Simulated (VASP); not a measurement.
SiC, 8 atoms in the cell. It takes space group P2_1 (No. 4, monoclinic). Conventional cell: a = 3.092 Å, b = 5.074 Å, c = 5.356 Å, α = 90.00°, β = 90.00°, γ = 90.00°. Si (site symmetry 1) has 4 C at 1.89 to 1.91 Å within 2.5 Å. Si (site symmetry 1) has 4 C at 1.88 to 1.91 Å within 2.5 Å. Within 2.5 Å of C (site symmetry 1) lie 4 Si at 1.88 to 1.91 Å. Within 2.5 Å of C (site symmetry 1) lie 4 Si at 1.89 to 1.91 Å.  This cell differs from its parent crystal: atoms displaced along several vibrational modes.

```yaml
Program: VASP 6.6.1
Task: single point
Functional: PBE
Potentials_or_basis: VASP PAW PBE potentials, release 64 (Si, C)
Cutoff: 600 eV
k_mesh: 10 × 6 × 6
Occupations: gaussian, width 0.05 eV
Spin: no spin polarisation
Dipole_correction: no
Further_INCAR_settings: ALGO = Normal; EDIFF = 1e-06; NBANDS = 26
```

Potentials or basis: VASP PAW PBE potentials, release 64 (Si, C).

Run with:

```sh
$ cat potpaw_PBE.64/Si/POTCAR potpaw_PBE.64/C/POTCAR > POTCAR
$ mpirun -np 1 vasp_std > vasp.out
```

Hardware: 1 thread of Oxide Virtual Turin-like Processor, on a shared host.

Q: How long does it take, and how much memory?

A: Wall time 8.8 min on 1 thread of Oxide Virtual Turin-like Processor, on a shared host, peak memory 0.36 GiB. Counts: scf iterations 13, k points 128.
